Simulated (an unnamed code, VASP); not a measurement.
## Be4Br3F2: VASP beside the unnamed code

Contents of INCAR:

```
  ALGO = Normal
  EDIFF = 1E-6
  ENCUT = 520
  GGA = PE
  ISIF = 2
  ISMEAR = 0
  ISPIN = 2
  LASPH = True
  LCHARG = True
  LELF = True
  LORBIT = 11
  LREAL = False
  LVHAR = True
  LWAVE = False
  MAGMOM = 0 0 0 0 0 0 0 1 1
  NBANDS = 36
  NELM = 150
  PREC = Accurate
  SIGMA = 0.1
```

KPOINTS

```
k-points
0
Gamma
  6 6 2
```

File POSCAR:

```
Be4Br3F2
1.0
    4.6127611200      0.0000000000      0.0000000000
   -2.3063805600      3.9947683100      0.0000000000
    0.0000000000      0.0000000000      8.4591388900
Be Br F
4 3 2
Direct
    0.3333333300      0.6666666700      0.6743585600
    0.6666666700      0.3333333300      0.6743585600
    0.6666666700      0.3333333300      0.3256414400
    0.3333333300      0.6666666700      0.3256414400
    0.5000000000      0.0000000000      0.0000000000
    0.0000000000      0.5000000000      0.0000000000
    0.5000000000      0.5000000000      0.0000000000
    0.3333333300      0.6666666700      0.5000000000
    0.6666666700      0.3333333300      0.5000000000
```

Input for the unnamed code:

```yaml
crystal:
  lattice:
    - [4.61276112, 0.0, 0.0]
    - [-2.30638056, 3.99476831, 0.0]
    - [0.0, 0.0, 8.45913889]
  atoms:
    - { symbol: Be, position: [0.33333333, 0.66666667, 0.67435856] }
    - { symbol: Be, position: [0.66666667, 0.33333333, 0.67435856] }
    - { symbol: Be, position: [0.66666667, 0.33333333, 0.32564144] }
    - { symbol: Be, position: [0.33333333, 0.66666667, 0.32564144] }
    - { symbol: Br, position: [0.5, 0.0, 0.0] }
    - { symbol: Br, position: [0.0, 0.5, 0.0] }
    - { symbol: Br, position: [0.5, 0.5, 0.0] }
    - { symbol: F, position: [0.33333333, 0.66666667, 0.5], spin: 1.0 }
    - { symbol: F, position: [0.66666667, 0.33333333, 0.5], spin: 1.0 }
basis:
  ecutwfc: 420
kpoints:
  mp_grid: { grid: [6, 6, 2] }
hamiltonian:
  xc: pbe
scf:
  occupations: { method: gaussian, width: 0.1 }
  lower_state_search: "off"
output:
  forces: true
  stress: true
  eigenvalues: true
  populations: true
magnetization:
  spin_polarized: true
```

Alike in both runs: task single point; functional PBE; k mesh 6 × 6 × 2; occupations gaussian, width 0.1 eV; collinear spin.

|  | VASP | unnamed code |
| --- | --- | --- |
| version | VASP 6.6.1 | unnamed code |
| potentials or method | VASP PAW PBE potentials, release 64 (Be, Br, F) | scalar-relativistic, plane waves, PAW |
| plane-wave cutoff (eV) | 520 | 420 |
| valence electrons in the cell | 43 | 43 |

```tsv
	VASP	unnamed code	unnamed code less VASP
gap on the k mesh at the Fermi level (eV)	none	none	-
pressure (GPa)	27.3	27.3	0.00
traceless stress, the component that is largest in VASP (GPa)	-12.23	-12.24	-0.010
rms of the force components (eV/Å)	0.221	0.214	-0.0071
net moment per atom (μB)	0.00	0.00	0.000
```

Atom by atom the forces differ by 0.007 eV/Å (rms over components). A gap of «none» marks a metal or a gap that the smearing closes. The unnamed code's warnings: seeded moment not kept.

The k mesh is coarse, so the values compare programs but aren't converged.

Time and hardware:

- unnamed code: 37 s of wall time on 1 thread of an Arm Neoverse N1, started by `dft run input.yaml --threads 1 --pin off --max-ram 2560MiB --backend cpu --events-out ev --progress --plain --runs-dir out`.

Each run was timed once on a shared host, so it is rough. A time includes anything else that the run computed. The unnamed code was a development build. These times show the scale of the cost.
